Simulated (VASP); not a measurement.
# Ga2B (P6/mmm) in VASP: a series of runs

Ga2B is run at these levels: PBE; tasks: relaxation of cell and atoms, single point.

Program: VASP 6.6.1. These are calculated values, not measurements. Logs are shortened: lines on timing, memory, paths and dates and some standing lists are left out, and cuts for length are marked.

### 1 The cell of the first run

It takes space group P6/mmm (No. 191, hexagonal). Conventional cell: a = 3.281 Å, b = 3.281 Å, c = 4.632 Å, α = 90.00°, β = 90.00°, γ = 120.00°. Ga (site symmetry -6m2) has 3 Ga at 1.89 Å and 3 B at 1.89 Å within 2.5 Å. B (site symmetry 6/mmm) has 6 Ga at 1.89 Å within 2.5 Å.

The cell was generated, and may not be a known phase.

### 2 Relaxation of cell and atoms, PBE

INCAR reads:

```
ALGO = Normal
EDIFF = 1E-7
EDIFFG = -0.04
ENCUT = 500
GGA = PE
GGA_COMPAT = False
IBRION = 2
ISIF = 3
ISMEAR = 0
LASPH = True
LCHARG = False
LREAL = False
LWAVE = False
NELM = 120
NELMIN = 4
NSW = 90
PREC = Accurate
SIGMA = 0.1
```

KPOINTS reads:

```
k-points
0
Gamma
  6 6 4
```

POSCAR reads:

```
Ga2B
1.0
    3.2809468700      0.0000000000      0.0000000000
   -1.6404734400      2.8413833400      0.0000000000
    0.0000000000      0.0000000000      4.6323395600
Ga B
2 1
Direct
    0.3333333300      0.6666666700      0.5000000000
    0.6666666700      0.3333333300      0.5000000000
    0.0000000000      0.0000000000      0.5000000000
```

Potentials or basis: VASP PAW PBE potentials, release 64 (Ga_d, B).

The run is started by

```bash
$ cat potpaw_PBE.64/Ga_d/POTCAR potpaw_PBE.64/B/POTCAR > POTCAR
$ mpirun -np 1 vasp_std > vasp.out
```

OUTCAR:

```text
EDIFF = 1E-7
   EDIFFG = -0.04
   ENCUT = 500
   GGA = PE
   IBRION = 2
   ISIF = 3
   ISMEAR = 0
   LASPH = True
   LREAL = False
   NELM = 120
   NELMIN = 4
   NSW = 90
   PREC = Accurate

 ion  position               nearest neighbor table
   1  0.333  0.667  0.500-   2 1.89   2 1.89   3 1.89   3 1.89   3 1.89   2 1.89
   2  0.667  0.333  0.500-   1 1.89   1 1.89   3 1.89   3 1.89   3 1.89   1 1.89
   3  0.000  0.000  0.500-   1 1.89   2 1.89   2 1.89   1 1.89   2 1.89   1 1.89

  LATTYP: Found a hexagonal cell.
 ALAT       =     3.2809468700
 C/A-ratio  =     1.4118910618

  Lattice vectors:

 A1 = (   3.2809468700,   0.0000000000,   0.0000000000)
 A2 = (  -1.6404734400,   2.8413833400,   0.0000000000)
 A3 = (   0.0000000000,   0.0000000000,   4.6323395600)

Analysis of symmetry for initial positions (statically):
=====================================================================
 Subroutine PRICEL returns:
 Original cell was already a primitive cell.

 Routine SETGRP: Setting up the symmetry group for a
 hexagonal supercell.

 Subroutine GETGRP returns: Found 24 space group operations
 (whereof 24 operations were pure point group operations)
 out of a pool of 24 trial point group operations.

The static configuration has the point symmetry D_6h.

Analysis of symmetry for dynamics (positions and initial velocities):
=====================================================================
 Subroutine PRICEL returns:
 Original cell was already a primitive cell.

 Routine SETGRP: Setting up the symmetry group for a
 hexagonal supercell.

 Subroutine GETGRP returns: Found 24 space group operations
 (whereof 24 operations were pure point group operations)
 out of a pool of 24 trial point group operations.

The dynamic configuration has the point symmetry D_6h.

 Subroutine INISYM returns: Found 24 space group operations
 (whereof 24 operations are pure point group operations),
 and found     1 'primitive' translations

----------------------------------------------------------------------------------------

                                     Primitive cell

  volume of cell :      43.1847

  direct lattice vectors                    reciprocal lattice vectors
     3.280946870  0.000000000  0.000000000     0.304790062  0.175970625  0.000000000
    -1.640473440  2.841383340  0.000000000     0.000000000  0.351941248  0.000000000
     0.000000000  0.000000000  4.632339560     0.000000000  0.000000000  0.215873639

  length of vectors
     3.280946870  3.280946874  4.632339560     0.351941249  0.351941248  0.215873639

  position of ions in fractional coordinates (direct lattice)
     0.333333330  0.666666670  0.500000000
     0.666666670  0.333333330  0.500000000
     0.000000000  0.000000000  0.500000000

  ion indices of the primitive-cell ions
   primitive index   ion index
                 1           1
                 2           2
                 3           3

----------------------------------------------------------------------------------------

 KPOINTS: k-points

Automatic generation of k-mesh.
 Grid dimensions read from file:
 generate k-points for:    6    6    4

 Generating k-lattice:

  Cartesian coordinates                     Fractional coordinates (reciprocal lattice)
     0.050798344  0.029328437  0.000000000     0.166666667  0.000000000  0.000000000
     0.000000000  0.058656875  0.000000000     0.000000000  0.166666667  0.000000000
     0.000000000  0.000000000  0.053968410     0.000000000  0.000000000  0.250000000

  Length of vectors
     0.058656875  0.058656875  0.053968410

  Shift w.r.t. Gamma in fractional coordinates (k-lattice)
     0.000000000  0.000000000  0.000000000

 Subroutine IBZKPT returns following result:
 ===========================================

 Found     21 irreducible k-points:

 Following reciprocal coordinates:
            Coordinates               Weight
  0.000000  0.000000  0.000000      1.000000
  0.166667  0.000000  0.000000      6.000000
  0.333333  0.000000  0.000000      6.000000
  0.500000  0.000000  0.000000      3.000000
  0.166667  0.166667  0.000000      6.000000
  0.333333  0.166667  0.000000     12.000000
[... 13 lines left out ...]
  0.333333  0.166667  0.500000     12.000000
  0.333333  0.333333  0.500000      2.000000
   k-points           NKPTS =     21   k-points in BZ     NKDIM =     21   number of bands    NBANDS=     18
   number of dos      NEDOS =    301   number of ions     NIONS =      3
   total plane-waves  NPLWV =  20736
   dimension x,y,z NGX =    24 NGY =   24 NGZ =   36
   dimension x,y,z NGXF=    48 NGYF=   48 NGZF=   72
   ions per type =               2   1
   NGX,Y,Z   is equivalent  to a cutoff of  12.16, 12.16, 12.92 a.u.
   NGXF,Y,Z  is equivalent  to a cutoff of  24.32, 24.32, 25.84 a.u.
 SYSTEM =  unknown system
   PREC   = accura    normal or accurate (medium, high low for compatibility)
   ISTART =      0    job   : 0-new  1-cont  2-samecut
   ICHARG =      2    charge: 1-file 2-atom 10-const
   ISPIN  =      1    spin polarized calculation?
   LNONCOLLINEAR =      F non collinear calculations
   LSORBIT =      F    spin-orbit coupling
   LASPH  =      T    aspherical Exc in radial PAW
   ENCUT  =  500.0 eV  36.75 Ry    6.06 a.u.   5.98  5.98  8.45*2*pi/ulx,y,z
   NELM   =    120;   NELMIN=  4; NELMDL= -5     # of ELM steps
   EDIFF  = 0.1E-06   stopping-criterion for ELM
   LREAL  =      F    real-space projection
   EDIFFG = -.4E-01   stopping-criterion for IOM
   NSW    =     90    number of steps for IOM
   IBRION =      2    ionic relax: 0-MD 1-quasi-New 2-CG
   NFREE  =      1    steps in history (QN), initial steepest desc. (CG)
   ISIF   =      3    stress and relaxation
   ISYM   =      2    0-nonsym 1-usesym 2-fastsym
   POTIM  = 0.5000    time-step for ionic-motion
   TEBEG  =    0.0;   TEEND  =   0.0 temperature during run
   PSTRESS=    0.0 pullay stress
   NELECT =      29.0000    total number of electrons
   NUPDOWN=      -1.0000    fix difference up-down
   EMIN   =  10.00;   EMAX   =-10.00  energy-range for DOS
   EFERMI =   0.00;   METHOD = LEGACY
   ISMEAR =     0;   SIGMA  =   0.10  broadening in eV -4-tet -1-fermi 0-gaus
   EFERMI_NEDOS =   21; number of points for ismear=-14 and -15
   IALGO  =     38    algorithm
   IMIX   =      4    mixing-type and parameters
     AMIX     =   0.40;   BMIX     =  1.00
     AMIX_MAG =   1.60;   BMIX_MAG =  1.00
  volume/ion in A,a.u.               =      14.39        97.14
  Fermi-wavevector in a.u.,A,eV,Ry     =   1.433610  2.709130 27.963206  2.055238
  Thomas-Fermi vector in A             =   2.553109
   LORBIT       =      0    0 simple, 1 ext, 2 COOP (PROOUT), +10 PAW based schemes
   GGA     = PE    functional components
   LHFCALC =     F    Hartree Fock is set to
   AEXX    =    0.0000 exact exchange contribution
   IVDW    =     0    specifies the selected vdW correction
   LEPSILON=     F    determine dielectric tensor
   LRPA    =     F    only Hartree local field effects (RPA)
 conjugate gradient relaxation of ions
 non-spin polarized calculation
 Gauss-broadening in eV      SIGMA  =   0.10
  energy-cutoff  :      500.00
  volume of cell :       43.18
 maximum number of plane-waves:      1122
 NGX is ok and might be reduce to    24

--------------------------------------- Ionic step        1  -------------------------------------------

 number of electron      29.0000008 magnetization

 Free energy of the ion-electron system (eV)
  ---------------------------------------------------
  ext. energy  EPLUGINS =         0.00000000
  ---------------------------------------------------
  free energy    TOTEN  =         0.09199097 eV

  energy without entropy =        0.09951018  energy(sigma->0) =        0.09575057

 E-fermi :   6.9999     XC(G=0): -10.1818

 val. band max:        6.9965304488   @ k =   0.0000   0.0000   0.5000
 cond. band min:       7.2157297796   @ k =   0.5000   0.0000   0.0000
 fundamental gap:      0.2191993308
 Fermi energy:         6.9998633189

 k-point     1 :       0.0000    0.0000    0.0000
  band No.  band energies     occupation
      1     -13.9274      2.00000
      2     -12.6169      2.00000
      3     -12.6169      2.00000
      4     -12.6004      2.00000
      5     -12.6004      2.00000
      6     -12.2247      2.00000
[... 10 lines left out ...]
     17       7.3467      0.00000
     18      10.9273      0.00000
[... 452 lines left out ...]
  energy  without entropy=        0.0995101777  energy(sigma->0) =        0.09575057

--------------------------------------- Ionic step        2  -------------------------------------------

 number of electron      28.9999865 magnetization

 E-fermi :  -0.4857     XC(G=0):  -6.5883

 val. band max:       -0.5312232487   @ k =   0.1667   0.1667   0.5000
 cond. band min:      -0.4715988821   @ k =   0.1667   0.0000   0.2500
 fundamental gap:      0.0596243667
 Fermi energy:        -0.4857263545

 k-point     1 :       0.0000    0.0000    0.0000
  band No.  band energies     occupation
      1     -16.1863      2.00000
      2     -16.1863      2.00000
      3     -16.1652      2.00000
      4     -16.1652      2.00000
      5     -16.1306      2.00000
      6     -16.0840      2.00000
[... 10 lines left out ...]
     17      -0.1026      0.00000
     18       0.1998      0.00000
[... 563 lines left out ...]
  energy  without entropy=       -8.7378141390  energy(sigma->0) =       -8.74522279

--------------------------------------- Ionic step        6  -------------------------------------------

 number of electron      28.9999930 magnetization

 Free energy of the ion-electron system (eV)
  ---------------------------------------------------
  ext. energy  EPLUGINS =         0.00000000
  ---------------------------------------------------
  free energy    TOTEN  =        -8.75378256 eV

  energy without entropy =       -8.74091468  energy(sigma->0) =       -8.74734862

 E-fermi :   2.4659     XC(G=0):  -8.6078

 val. band max:        2.4096802298   @ k =   0.0000   0.0000   0.2500
 cond. band min:       2.4661087031   @ k =   0.0000   0.0000   0.5000
 fundamental gap:      0.0564284733
 Fermi energy:         2.4658599095

 k-point     1 :       0.0000    0.0000    0.0000
  band No.  band energies     occupation
      1     -13.4846      2.00000
      2     -13.2616      2.00000
      3     -13.2616      2.00000
      4     -13.2259      2.00000
      5     -13.2259      2.00000
      6     -13.1179      2.00000
[... 10 lines left out ...]
     17       2.3551      1.88281
     18       4.0013      0.00000
[... 448 lines left out ...]
  FREE ENERGIE OF THE ION-ELECTRON SYSTEM (eV)
  ---------------------------------------------------
  free  energy   TOTEN  =        -8.7537825568 eV

  energy  without entropy=       -8.7409146847  energy(sigma->0) =       -8.74734862

 reached required accuracy - stopping structural energy minimisation
```

Run time: 86 s. Hardware: 1 thread of Intel Xeon (Emerald Rapids), shared host; peak memory 0.16 GiB.

What came out:

| Property | Result |
| --- | --- |
| Free energy | -8.7538 eV |
| Relaxed volume | 23.05 Å³/atom |
| Relaxed cell | a = 4.156 Å, b = 4.156 Å, c = 4.623 Å, α = 90.00°, β = 90.00°, γ = 120.00° |
| Space group after relaxing (to 0.1 Å) | P6/mmm (No. 191) |
| Energy gained by relaxing | 2948.6 meV/atom |
| Ionic steps | 6 |
| Pressure after relaxing | 0.1 GPa |
| Band gap on the k mesh | zero (an odd number of electrons rules out a gap without spin polarisation) |

The path:
```csv
step,energy change (eV),largest force (eV/Å),pressure (GPa),volume (Å³)
1,0.0000,0.0000,115.15,43.18
2,-1.8048,0.0000,-30.67,131.72
3,-8.5558,0.0000,-5.65,80.56
4,-8.7043,0.0000,-4.25,77.19
5,-8.8446,0.0000,-0.46,69.89
6,-8.8458,0.0000,0.09,69.15
```

Final structure:
```yaml
crystal:
  lattice:
    - [4.15601, 0.00000, 0.00000]
    - [-2.07800, 3.59921, 0.00000]
    - [0.00000, 0.00000, 4.62276]
  atoms:
    - { symbol: Ga, position: [0.33333, 0.66667, 0.50000] }
    - { symbol: Ga, position: [0.66667, 0.33333, 0.50000] }
    - { symbol: B, position: [0.00000, 0.00000, 0.50000] }
```

Caveat: the k points lie up to 0.34 Å⁻¹ apart in the final cell, too coarse for converged energies and pressures of a metal; the volume moved by over 15 % at a fixed basis, so the end points are rough.

### 3 Single point, PBE

INCAR reads:

```
SYSTEM = Ga2B
PREC = Accurate ; ENCUT = 500
EDIFF = 1E-6 ; ISMEAR = 0
SIGMA = 0.1 ; LREAL = .FALSE.
LASPH = .TRUE. ; NELM = 120
ALGO = Normal ; ISIF = 2
LWAVE = .FALSE. ; LCHARG = .FALSE.
GGA = PE ; NBANDS = 22
GGA_COMPAT = .FALSE.
```

KPOINTS reads:

```
Automatic mesh
0
G
  6 6 4
  0 0 0
```

POSCAR is that of step 2.

Potentials or basis: VASP PAW PBE potentials, release 64 (Ga_d, B).

The run is started by

```bash
$ cat potpaw_PBE.64/Ga_d/POTCAR potpaw_PBE.64/B/POTCAR > POTCAR
$ mpirun -np 1 vasp_std > vasp.out
```

Run time: 30 s. Hardware: 1 thread of Intel Xeon 8481C, shared host; peak memory 0.15 GiB.

The run converged. Its results:

| Quantity | Value |
| --- | --- |
| Free energy | 0.0920 eV |
| Pressure | 115.2 GPa |
| Band gap on the k mesh | zero (an odd number of electrons rules out a gap without spin polarisation) |

Stress tensor (GPa, compression positive):
```
173.40   0.00   0.00
  0.00 173.40   0.00
  0.00   0.00  -1.34
```

Levels at points of the mesh, in eV from the Fermi level:
```
           k point  band 11  band 12  band 13  band 14  band 15  band 16  band 17  band 18  band 19  band 20
(0.00, 0.00, 0.00)   -16.32    -7.36    -2.65    -2.65    -0.05    -0.05     0.35     3.93     6.56     7.75
(0.50, 0.00, 0.00)   -13.22   -12.91    -7.88    -2.59    -1.58     0.22     4.03     4.82     5.51     9.87
(0.00, 0.00, 0.50)   -16.24    -8.11    -2.64    -2.64     0.00     0.00     3.52     3.75     7.26     7.98
(0.50, 0.00, 0.50)   -13.17   -12.85    -7.86    -3.21    -2.61     0.38     4.45     7.51     8.49     9.53
```

Caveat: the k points lie up to 0.37 Å⁻¹ apart, too coarse for converged energies and pressures of a metal.

### 4 Relaxation of cell and atoms, PBE

This run uses another cell than the first one, of 14.60 Å³/atom.

INCAR reads:

```
SYSTEM = Ga2B
  ALGO = Normal
  EDIFF = 1E-7
  EDIFFG = -0.04
  ENCUT = 500
  GGA = PE
  GGA_COMPAT = .FALSE.
  IBRION = 2
  ISIF = 3
  ISMEAR = 0
  LASPH = .TRUE.
  LCHARG = .FALSE.
  LREAL = .FALSE.
  LWAVE = .FALSE.
  NELM = 120
  NELMIN = 4
  NSW = 90
  PREC = Accurate
  SIGMA = 0.1
```

KPOINTS reads:

```
k-points
0
G
  6 6 8
  0 0 0
```

POSCAR reads:

```
Ga2B
1.0
    4.5162010653      0.0000000000      0.0000000000
   -2.2581005326      3.9111448511      0.0000000000
    0.0000000000      0.0000000000      2.4804533775
Ga B
2 1
Direct
    0.3333333333      0.6666666667      0.5000000000
    0.6666666667      0.3333333333      0.5000000000
    0.0000000000      0.0000000000      0.5000000000
```

The run is started by

```bash
$ cat potpaw_PBE.64/Ga_d/POTCAR potpaw_PBE.64/B/POTCAR > POTCAR
$ mpirun -np 1 vasp_std > vasp.out
```

Run time: 49 s. Hardware: 1 thread of Intel Xeon 8481C, shared host; peak memory 0.18 GiB.

It converged, with:

```yaml
Free_energy: -9.7155 eV
Relaxed_volume: 14.84 Å³/atom
Relaxed_cell: a = 4.473 Å, b = 4.473 Å, c = 2.569 Å, α = 90.00°, β = 90.00°, γ = 120.00°
Space_group_after_relaxing_to_0.1_Å: P6/mmm (No. 191)
Energy_gained_by_relaxing: 13.8 meV/atom
Ionic_steps: 3
Pressure_after_relaxing: -0.4 GPa
Band_gap_on_the_k_mesh: zero (an odd number of electrons rules out a gap without spin polarisation)
```

Stress tensor (GPa, compression positive):
```
-0.42  0.00  0.00
 0.00 -0.42  0.00
 0.00  0.00 -0.30
```

The path:
```csv
step,energy change (eV),largest force (eV/Å),pressure (GPa),volume (Å³)
1,0.0000,0.0000,1.17,43.81
2,-0.0412,0.0000,-0.31,44.47
3,-0.0414,0.0000,-0.38,44.52
```

Final structure:
```xyz
3
Lattice="4.4729 0.0000 0.0000 -2.2365 3.8737 0.0000 0.0000 0.0000 2.5694" Properties=species:S:1:pos:R:3 pbc="T T T"
Ga    0.0000    2.5824    1.2847
Ga    2.2365    1.2912    1.2847
B    -2.2365    3.8737    1.2847
```

Levels at points of the mesh, in eV from the Fermi level:
```csv
k point,band 11,band 12,band 13,band 14,band 15,band 16,band 17,band 18
"(0.00, 0.00, 0.00)",-12.03,-3.24,-2.43,-2.07,-2.07,-1.63,-1.63,6.18
"(0.50, 0.00, 0.00)",-9.71,-9.38,-4.66,-4.57,2.99,4.42,4.59,6.51
"(0.00, 0.00, 0.50)",-7.25,-5.24,0.60,0.60,0.86,1.29,2.02,2.28
"(0.50, 0.00, 0.50)",-5.28,-4.94,-2.78,-2.73,-1.34,0.22,0.35,5.52
```

### 5 The runs side by side

| task | cell | k mesh | gap on the mesh (eV) | pressure (GPa) | relaxed volume (Å³/atom) |
| --- | --- | --- | --- | --- | --- |
| relaxation of cell and atoms | relaxed from a = 3.281, b = 3.281, c = 4.632 Å, angles 90.0, 90.0, 120.0°, 3 atoms | 6 × 6 × 4 | none | 0.1 | 23.05 |
| single point | a = 3.281, b = 3.281, c = 4.632 Å, angles 90.0, 90.0, 120.0°, 3 atoms | 6 × 6 × 4 | none | 115.2 | - |
| relaxation of cell and atoms | relaxed from a = 4.516, b = 4.516, c = 2.480 Å, angles 90.0, 90.0, 120.0°, 3 atoms | 6 × 6 × 8 | none | -0.4 | 14.84 |

Alike in all rows: level PBE; potentials or basis VASP PAW PBE potentials, release 64 (Ga_d, B); no spin polarisation; cutoff (eV) 500; smearing gaussian 0.1 eV.

Caveats: some runs use coarse meshes; the volume moved by over 15 % at a fixed basis, so the end points are rough (at least some runs).

Absolute energies hang on the potentials; compare differences alone.

The gap in the log of VASP goes by the Fermi energy; the results here count the filled bands.